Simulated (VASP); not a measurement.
Input of a VASP 6.6.1 run:

INCAR

```
SYSTEM = GaAs
PREC = Accurate ; ENCUT = 400
EDIFF = 1E-6 ; ISMEAR = 0
SIGMA = 0.02 ; LREAL = .False.
LASPH = .True. ; NELM = 120
ALGO = Normal ; ISIF = 2
LWAVE = .False. ; LCHARG = .True.
LDIPOL = .True. ; IDIPOL = 3
DIPOL = 0.5 0.5 0.500 ; GGA = CA
LELF = .True. ; LVHAR = .True.
LVACPOTAV = .True. ; NBANDS = 16
GGA_COMPAT = .False. ; NELMDL = -8
```

Contents of KPOINTS:

```
regular mesh
0
Gamma
  12 12 1
  0 0 0
```

Contents of POSCAR:

```
GaAs
1.0
    4.1510000000      0.0000000000      0.0000000000
   -2.0755000000      3.5948714511      0.0000000000
    0.0000000000      0.0000000000     28.0000000000
Ga As
1 1
Direct
    0.3333333333      0.6666666667      0.5127500000
    0.6666666667      0.3333333333      0.4872500000
```

Potentials or basis: VASP PAW LDA potentials, release 64 (Ga_d, As).

The run is started by

```bash
$ cat potpaw_LDA.64/Ga_d/POTCAR potpaw_LDA.64/As/POTCAR > POTCAR
$ mpirun -np 1 vasp_std > vasp.out
```

Problem. What does it give for the band gap on the k mesh?

Solution. 0.86 eV.

Problem. Estimate the largest force.

Solution. 0.775 eV/Å.

Forces in eV/Å, atoms in the order of the input:
```
Ga   0.000  0.000 -0.775
As   0.000  0.000  0.775
```

The LDA single point behind this (2 atoms in its input) took 3 min of wall time on one MPI rank of Intel Xeon (Emerald Rapids). The host was shared with other jobs, which can slow a run.
